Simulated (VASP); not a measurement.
# Al2O3 (R3m) in VASP: further runs, part 3 of 3

VASP 6.6.1. Earlier steps stand in the parts before.

**5. Single point, PBEsol**

INCAR reads:

```
ALGO = Normal
EDIFF = 1E-6
ENCUT = 600
GGA = PS
GGA_COMPAT = F
ISIF = 2
ISMEAR = 0
LASPH = T
LCHARG = T
LELF = T
LREAL = F
LVHAR = T
LWAVE = F
NBANDS = 20
NELM = 120
PREC = Accurate
SIGMA = 0.05
```

KPOINTS reads:

```
k-points
0
Gamma
  9 9 9
```

POSCAR reads:

```
Al2O3
1.0
    1.4882922619      0.8592659380      5.9264790066
   -1.4882922619      0.8592659380      5.9264790066
    0.0000000000     -1.7185318762      5.9264790065
Al O
2 3
Direct
    0.8191328198      0.8191328198      0.8191328198
    0.3067220637      0.3067220637      0.3067220637
    0.9717869623      0.9717869623      0.9717869623
    0.4178883852      0.4178883852      0.4178883852
    0.1935353343      0.1935353343      0.1935353343
```

Potentials or basis: VASP PAW PBE potentials, release 64 (Al, O).

The run is started by

```bash
$ cat potpaw_PBE.64/Al/POTCAR potpaw_PBE.64/O/POTCAR > POTCAR
$ mpirun -np 1 vasp_std > vasp.out
```

OUTCAR:

```text
EDIFF = 1E-6
   ENCUT = 600
   GGA = PS
   ISIF = 2
   ISMEAR = 0
   LASPH = T
   LREAL = F
   NELM = 120
   PREC = Accurate

 ion  position               nearest neighbor table
   1  0.819  0.819  0.819-   5 1.87   5 1.87   5 1.87   4 2.10   4 2.10   4 2.10   2 3.24   2 3.24
                             2 3.24
   2  0.307  0.307  0.307-   3 1.72   3 1.72   3 1.72   4 1.98   5 2.01   1 3.24   1 3.24   1 3.24

   3  0.972  0.972  0.972-   2 1.72   2 1.72   2 1.72
   4  0.418  0.418  0.418-   2 1.98   1 2.10   1 2.10   1 2.10
   5  0.194  0.194  0.194-   1 1.87   1 1.87   1 1.87   2 2.01

  LATTYP: Found a trigonal (rhomboedric) cell.
 ALAT       =     6.1706162759
 COS(alpha) =     0.8836545611

  Lattice vectors:

 A1 = (   1.4882922619,   0.8592659380,   5.9264790066)
 A2 = (  -1.4882922619,   0.8592659380,   5.9264790066)
 A3 = (   0.0000000000,  -1.7185318762,   5.9264790065)

Analysis of symmetry for initial positions (statically):
=====================================================================
 Subroutine PRICEL returns:
 Original cell was already a primitive cell.

 Routine SETGRP: Setting up the symmetry group for a
 trigonal (rhombohedral) supercell.

 Subroutine GETGRP returns: Found  6 space group operations
 (whereof  6 operations were pure point group operations)
 out of a pool of 12 trial point group operations.

The static configuration has the point symmetry C_3v.

Analysis of symmetry for dynamics (positions and initial velocities):
=====================================================================
 Subroutine PRICEL returns:
 Original cell was already a primitive cell.

 Routine SETGRP: Setting up the symmetry group for a
 trigonal (rhombohedral) supercell.

 Subroutine GETGRP returns: Found  6 space group operations
 (whereof  6 operations were pure point group operations)
 out of a pool of 12 trial point group operations.

The dynamic configuration has the point symmetry C_3v.

 Subroutine INISYM returns: Found  6 space group operations
 (whereof  6 operations are pure point group operations),
 and found     1 'primitive' translations

----------------------------------------------------------------------------------------

                                     Primitive cell

  volume of cell :      45.4741

  direct lattice vectors                    reciprocal lattice vectors
     1.488292262  0.859265938  5.926479007     0.335955519  0.193964010  0.056244751
    -1.488292262  0.859265938  5.926479007    -0.335955519  0.193964010  0.056244751
     0.000000000 -1.718531876  5.926479007     0.000000000 -0.387928019  0.056244751

  length of vectors
     6.170616276  6.170616276  6.170616276     0.391984209  0.391984209  0.391984209

  position of ions in fractional coordinates (direct lattice)
     0.819132820  0.819132820  0.819132820
     0.306722064  0.306722064  0.306722064
     0.971786962  0.971786962  0.971786962
     0.417888385  0.417888385  0.417888385
     0.193535334  0.193535334  0.193535334

  ion indices of the primitive-cell ions
   primitive index   ion index
                 1           1
                 2           2
                 3           3
                 4           4
                 5           5

----------------------------------------------------------------------------------------

 KPOINTS: k-points

Automatic generation of k-mesh.
 Grid dimensions read from file:
 generate k-points for:    9    9    9

 Generating k-lattice:

  Cartesian coordinates                     Fractional coordinates (reciprocal lattice)
     0.037328391  0.021551557  0.006249417     0.111111111 -0.000000000  0.000000000
    -0.037328391  0.021551557  0.006249417    -0.000000000  0.111111111  0.000000000
     0.000000000 -0.043103113  0.006249417     0.000000000  0.000000000  0.111111111

  Length of vectors
     0.043553801  0.043553801  0.043553801

  Shift w.r.t. Gamma in fractional coordinates (k-lattice)
     0.000000000  0.000000000  0.000000000

 Subroutine IBZKPT returns following result:
 ===========================================

 Found     85 irreducible k-points:

 Following reciprocal coordinates:
            Coordinates               Weight
  0.000000  0.000000  0.000000      1.000000
  0.111111  0.000000  0.000000      6.000000
  0.222222  0.000000  0.000000      6.000000
  0.333333  0.000000  0.000000      6.000000
  0.444444  0.000000  0.000000      6.000000
  0.111111  0.111111  0.000000      6.000000
[... 16 lines left out ...]
 -0.333333  0.333333  0.000000      6.000000
  0.444444  0.444444  0.000000      6.000000
 [... further k-points ...]
   k-points           NKPTS =     85   k-points in BZ     NKDIM =     85   number of bands    NBANDS=     20
   number of dos      NEDOS =    301   number of ions     NIONS =      5
   total plane-waves  NPLWV = 125000
   dimension x,y,z NGX =    50 NGY =   50 NGZ =   50
   dimension x,y,z NGXF=   100 NGYF=  100 NGZF=  100
   ions per type =               2   3
   NGX,Y,Z   is equivalent  to a cutoff of  13.47, 13.47, 13.47 a.u.
   NGXF,Y,Z  is equivalent  to a cutoff of  26.94, 26.94, 26.94 a.u.
 SYSTEM =  unknown system
   PREC   = accura    normal or accurate (medium, high low for compatibility)
   ISTART =      0    job   : 0-new  1-cont  2-samecut
   ICHARG =      2    charge: 1-file 2-atom 10-const
   ISPIN  =      1    spin polarized calculation?
   LNONCOLLINEAR =      F non collinear calculations
   LSORBIT =      F    spin-orbit coupling
   LASPH  =      T    aspherical Exc in radial PAW
   ENCUT  =  600.0 eV  44.10 Ry    6.64 a.u.  12.32 12.32 12.32*2*pi/ulx,y,z
   NELM   =    120;   NELMIN=  2; NELMDL= -5     # of ELM steps
   EDIFF  = 0.1E-05   stopping-criterion for ELM
   LREAL  =      F    real-space projection
[... 7 lines left out ...]
   TEBEG  =    0.0;   TEEND  =   0.0 temperature during run
   PSTRESS=    0.0 pullay stress
   NELECT =      24.0000    total number of electrons
   NUPDOWN=      -1.0000    fix difference up-down
   EMIN   =  10.00;   EMAX   =-10.00  energy-range for DOS
   EFERMI =   0.00;   METHOD = LEGACY
   ISMEAR =     0;   SIGMA  =   0.05  broadening in eV -4-tet -1-fermi 0-gaus
   EFERMI_NEDOS =   21; number of points for ismear=-14 and -15
   IALGO  =     38    algorithm
   IMIX   =      4    mixing-type and parameters
     AMIX     =   0.40;   BMIX     =  1.00
     AMIX_MAG =   1.60;   BMIX_MAG =  1.00
  volume/ion in A,a.u.               =       9.09        61.37
  Fermi-wavevector in a.u.,A,eV,Ry     =   1.322992  2.500093 23.814393  1.750309
  Thomas-Fermi vector in A             =   2.452633
   LORBIT       =      0    0 simple, 1 ext, 2 COOP (PROOUT), +10 PAW based schemes
   GGA     = PS    functional components
   LHFCALC =     F    Hartree Fock is set to
   AEXX    =    0.0000 exact exchange contribution
   IVDW    =     0    specifies the selected vdW correction
   LEPSILON=     F    determine dielectric tensor
   LRPA    =     F    only Hartree local field effects (RPA)
 non-spin polarized calculation
 Gauss-broadening in eV      SIGMA  =   0.05
  energy-cutoff  :      600.00
  volume of cell :       45.47
 maximum number of plane-waves:      1532
 NGX is ok and might be reduce to    50
   NGX = 25   NGY = 25   NGZ = 25

 number of electron      23.9999999 magnetization

 Free energy of the ion-electron system (eV)
  ---------------------------------------------------
  ext. energy  EPLUGINS =         0.00000000
  ---------------------------------------------------
  free energy    TOTEN  =       -38.21521943 eV

  energy without entropy =      -38.21521943  energy(sigma->0) =      -38.21521943

 E-fermi :   6.8477     XC(G=0): -11.5562

 val. band max:        6.5675156546   @ k =   0.0000   0.0000   0.0000
 cond. band min:      10.1073327081   @ k =   0.0000   0.0000   0.0000
 fundamental gap:      3.5398170535
 Fermi energy:         6.8477421981

 k-point     1 :       0.0000    0.0000    0.0000
  band No.  band energies     occupation
      1     -14.1703      2.00000
      2     -12.6547      2.00000
      3      -9.8073      2.00000
      4       0.5917      2.00000
      5       1.6410      2.00000
      6       1.7301      2.00000
[... 12 lines left out ...]
     19      19.9026      0.00000
     20      19.9026      0.00000
[... 507 lines left out ...]
 k-point    24 :       0.4444    0.4444    0.0000
  band No.  band energies     occupation
      1     -12.8907      2.00000
      2     -12.1113      2.00000
      3      -9.2541      2.00000
      4      -1.7287      2.00000
      5      -0.4762      2.00000
      6       1.0842      2.00000
[... 12 lines left out ...]
     19      19.9352      0.00000
     20      21.3257      0.00000

 [... further k-points ...]
[... 5 lines left out ...]
  --------------------------------------------------------------------------------------
  -------------------------------------------------------------------------------------
  Total        3.4140047      3.4140047     -3.8112465      0.0000000      0.0000000      0.0000000
  in kB      120.2848347    120.2848347   -134.2807634      0.0000000      0.0000000      0.0000000
  external PRESSURE =      35.4296353 kB  Pullay stress =       0.0000000 kB

 VOLUME and BASIS-vectors are now :
 -----------------------------------------------------------------------------
  energy-cutoff  :      600.00
  volume of cell :       45.47
      direct lattice vectors                 reciprocal lattice vectors
     1.488292262  0.859265938  5.926479007     0.335955519  0.193964010  0.056244751
    -1.488292262  0.859265938  5.926479007    -0.335955519  0.193964010  0.056244751
     0.000000000 -1.718531876  5.926479007     0.000000000 -0.387928019  0.056244751

 POSITION                                       TOTAL-FORCE (eV/Angst)
 -----------------------------------------------------------------------------------
      0.00000     -0.00000     14.56372         0.000000      0.000000     -4.664559
      0.00000     -0.00000      5.45335         0.000000     -0.000000      2.368929
      0.00000     -0.00000     17.27783         0.000000      0.000000     -0.962381
      0.00000     -0.00000      7.42982         0.000000     -0.000000      1.229347
      0.00000     -0.00000      3.44095         0.000000     -0.000000      2.028665
 -----------------------------------------------------------------------------------
    total drift:                                0.000000      0.000000      0.000057

  FREE ENERGIE OF THE ION-ELECTRON SYSTEM (eV)
  ---------------------------------------------------
  free  energy   TOTEN  =       -38.2152194317 eV

  energy  without entropy=      -38.2152194317  energy(sigma->0) =      -38.21521943
```

It took 9.4 min on 1 thread of Intel Xeon 8259CL, shared host; peak memory 0.36 GiB.

Results:

- Free energy: -38.2152 eV
- Pressure: 3.5 GPa
- Largest force: 4.665 eV/Å
- Band gap on the k mesh: 3.54 eV

Forces on the atoms (eV/Å):
```
Al   0.000  0.000 -4.665
Al   0.000  0.000  2.369
O    0.000  0.000 -0.962
O    0.000  0.000  1.229
O    0.000  0.000  2.029
```

Stress tensor (GPa, compression positive):
```
 12.03   0.00   0.00
  0.00  12.03   0.00
  0.00   0.00 -13.43
```

Levels at points of the mesh, in eV from the valence-band top:
```tsv
k point	band 10	band 11	band 12	band 13	band 14	band 15
(0.00, 0.00, 0.00)	-0.48	0.00	0.00	3.54	6.56	7.97
```

Caveat: the stress differs along the axes, from -13 to 12 GPa; the PAW data sets were made with another functional, which shifts forces and pressure a little. A k mesh can miss the band edges.

**6. Single point, PBEsol**

INCAR reads:

```
SYSTEM = Al2O3
PREC = Accurate
ENCUT = 600
EDIFF = 1E-6
ISMEAR = 0
SIGMA = 0.05
LREAL = .False.
LASPH = .True.
NELM = 120
ALGO = Normal
ISIF = 2
LWAVE = .False.
LCHARG = .False.
GGA = PS
NBANDS = 20
GGA_COMPAT = .False.
```

KPOINTS reads:

```
Automatic mesh
0
Gamma
  9 9 9
  0 0 0
```

POSCAR reads:

```
Al2O3
1.0
    1.5503745204      0.8951091467      5.4613492854
   -1.5503745204      0.8951091467      5.4613492854
    0.0000000000     -1.7902182934      5.4613492854
Al O
2 3
Direct
    0.8010329419      0.8010329419      0.8010329419
    0.3067220637      0.3067220637      0.3067220637
    0.9717869623      0.9717869623      0.9717869623
    0.4178883852      0.4178883852      0.4178883852
    0.1935353343      0.1935353343      0.1935353343
```

Potentials or basis: VASP PAW PBE potentials, release 64 (Al, O).

The run is started by

```bash
$ cat potpaw_PBE.64/Al/POTCAR potpaw_PBE.64/O/POTCAR > POTCAR
$ mpirun -np 1 vasp_std > vasp.out
```

Wall time 6.5 min (1 thread of Intel Xeon 8259CL, shared host); peak memory 0.34 GiB.

Results (log left out):

```
Free energy            : -38.4563 eV
Pressure               : -0.5 GPa
Largest force          : 2.136 eV/Å
Band gap on the k mesh : 3.58 eV
```

Forces in eV/Å, atoms in the order of the input:
```
Al   0.000  0.000  2.136
Al   0.000  0.000 -1.283
O    0.000  0.000  0.409
O    0.000  0.000  0.012
O    0.000  0.000 -1.273
```

Stress tensor (GPa, compression positive):
```
-9.91  0.00  0.00
 0.00 -9.91  0.00
 0.00  0.00 18.35
```

Levels at points of the mesh, in eV from the valence-band top:
```tsv
k point	band 8	band 9	band 10	band 11	band 12	band 13	band 14	band 15	band 16	band 17
(0.00, 0.00, 0.00)	-2.70	-2.70	-1.15	-1.15	0.00	3.58	7.27	7.62	11.75	11.75
```

Caveat: the stress differs along the axes, from -10 to 18 GPa; the PAW data sets were made with another functional, which shifts forces and pressure a little.

**7. Summary**

| cell | gap on the mesh (eV) | pressure (GPa) | largest force (eV/Å) |
| --- | --- | --- | --- |
| a = 6.171 Å, angles 27.9°, 5 atoms, atomic positions A | 4.19 | 2.0 | 2.50 |
| a = 6.171 Å, angles 27.9°, 5 atoms, atomic positions B | 4.21 | 1.4 | 0.13 |
| a = 5.889 Å, angles 30.1°, 5 atoms, atomic positions B | 3.92 | -0.8 | 0.25 |
| a = 6.171 Å, angles 27.9°, 5 atoms, atomic positions C | 3.54 | 3.5 | 4.66 |
| a = 5.747 Å, angles 31.3°, 5 atoms, atomic positions D | 3.58 | -0.5 | 2.14 |

Alike in all rows: task single point; level PBEsol; potentials or basis VASP PAW PBE potentials, release 64 (Al, O); no spin polarisation; k mesh 9 × 9 × 9; cutoff (eV) 600; smearing gaussian 0.05 eV.

Caveats: the PAW data sets were made with another functional, which shifts forces and pressure a little; the stress differs along the axes, from -10 to 8 GPa (at least some runs); the stress differs along the axes, from -8 to 6 GPa (at least some runs); the stress differs along the axes, from -5 to 8 GPa (at least some runs); the stress differs along the axes, from -13 to 12 GPa (at least some runs); the stress differs along the axes, from -10 to 18 GPa (at least some runs).

Total energies depend on the potentials used, so only differences within one code and one set of settings carry meaning.
